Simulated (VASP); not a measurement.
**Mn: relaxation of cell and atoms with PBEsol**

Mn:

```
CELL_PARAMETERS angstrom
2.45307 0.00000 0.00000
-1.22653 2.12442 0.00000
0.00000 0.00000 7.92093
ATOMIC_POSITIONS crystal
Mn 0.00000 0.00000 0.00000
Mn 0.33333 0.66667 0.25000
Mn 0.00000 0.00000 0.50000
Mn 0.66667 0.33333 0.75000
```

This isn't the form of Mn at room conditions, which is a 58-atom cubic cell.

* Program: VASP 6.6.1
* Task: relaxation of cell and atoms
* Functional: PBEsol
* Potentials or basis: VASP PAW PBE potentials, release 64 (Mn_pv)
* Cutoff: 600 eV
* k mesh: 18 × 18 × 6
* Occupations: gaussian, width 0.1 eV
* Spin: no spin polarisation
* Dipole correction: no
* Further INCAR settings: ALGO = Fast; EDIFF = 1e-07; IBRION = 2; EDIFFG = -0.01; NSW = 80; ISIF = 3

| Quantity | Value |
| --- | --- |
| Relaxed volume | 10.31 Å³/atom |
| Relaxed cell | a = 2.453 Å, b = 2.453 Å, c = 7.914 Å, α = 90.00°, β = 90.00°, γ = 120.00° |
| Space group after relaxing (to 0.1 Å) | P6_3/mmc (No. 194) |
| Energy gained by relaxing | 0.0 meV/atom |
| Ionic steps | 3 |
| Pressure after relaxing | 0.1 GPa |
| Band gap on the k mesh | zero (bands 26 and 27 overlap by 2.28 eV) |

Stress tensor (GPa, compression positive):
```
 0.13  0.00  0.00
 0.00  0.13  0.00
 0.00  0.00 -0.02
```

Final structure:
```
Mn
1.0
     2.45301    0.00000    0.00000
    -1.22651    2.12437    0.00000
     0.00000    0.00000    7.91431
Mn
4
Direct
  0.00000 0.00000 0.00000
  0.33333 0.66667 0.25000
  0.00000 0.00000 0.50000
  0.66667 0.33333 0.75000
```

Levels at points of the mesh, in eV from the Fermi level:
| k point | band 24 | band 25 | band 26 | band 27 | band 28 | band 29 |
| --- | --- | --- | --- | --- | --- | --- |
| (0.00, 0.00, 0.00) | -0.82 | -0.82 | -0.74 | -0.74 | 0.25 | 0.25 |
| (0.50, 0.00, 0.00) | 0.11 | 0.12 | 1.41 | 1.85 | 1.86 | 1.96 |
| (0.00, 0.00, 0.50) | -0.96 | -0.96 | -0.96 | -0.69 | -0.69 | 0.53 |
| (0.50, 0.00, 0.50) | -0.44 | 0.25 | 0.25 | 1.37 | 1.37 | 1.89 |

Wall time 11 min on 1 thread of Intel Xeon 8259CL (shared host), peak memory 0.29 GiB.

Caveat: the PAW data sets were made with another functional, which shifts forces and pressure a little; the run has no spin polarisation. Spin polarisation is off, so any magnetic state and its effect on volume and gap are missing.
